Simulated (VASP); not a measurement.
Wanted: the native input for a VASP 6.6.1 run.

- Task: single point
- Functional: PBE
- Potentials or basis: VASP PAW PBE potentials, release 64 (P)
- Cutoff: 520 eV
- k mesh: 22 × 22 × 12
- Occupations: gaussian, width 0.1 eV
- Spin: no spin polarisation
- Dipole correction: no
- Further INCAR settings: ALGO = Normal; EDIFF = 1e-06; NBANDS = 12

The structure of P lies in POSCAR:

```
P
1.0
    2.4468305686      0.0000000000      0.0051991085
    0.0000000000      2.4468918790      0.0000000000
   -0.0100951804      0.0000000000      4.8810089658
P
2
Direct
    0.9999995507      0.0000000000      0.2503795874
    0.0000004493      0.0000000000      0.7496204126
```

This isn't the form of P at room conditions, which is orthorhombic.

The input as run:

INCAR

```
SYSTEM = P
  PREC = Accurate
  ENCUT = 520
  EDIFF = 1E-6
  ISMEAR = 0
  SIGMA = 0.1
  LREAL = .False.
  LASPH = .True.
  NELM = 100
  ALGO = Normal
  ISIF = 2
  LWAVE = .False.
  LCHARG = .True.
  GGA = PE
  LELF = .True.
  LVHAR = .True.
  NBANDS = 12
```

KPOINTS

```
regular mesh
0
Gamma
  22 22 12
  0 0 0
```

Potentials or basis: VASP PAW PBE potentials, release 64 (P).

Launch:

```sh
$ cat potpaw_PBE.64/P/POTCAR > POTCAR
$ mpirun -np 1 vasp_std > vasp.out
```

It gave:

The pressure is -0.3 GPa. The largest force is 0.004 eV/Å and the band gap on the k mesh is zero (bands 5 and 6 overlap by 10.11 eV).

Wall time 3.4 min on 1 thread of Intel Xeon 8259CL (shared host), peak memory 0.5 GiB.
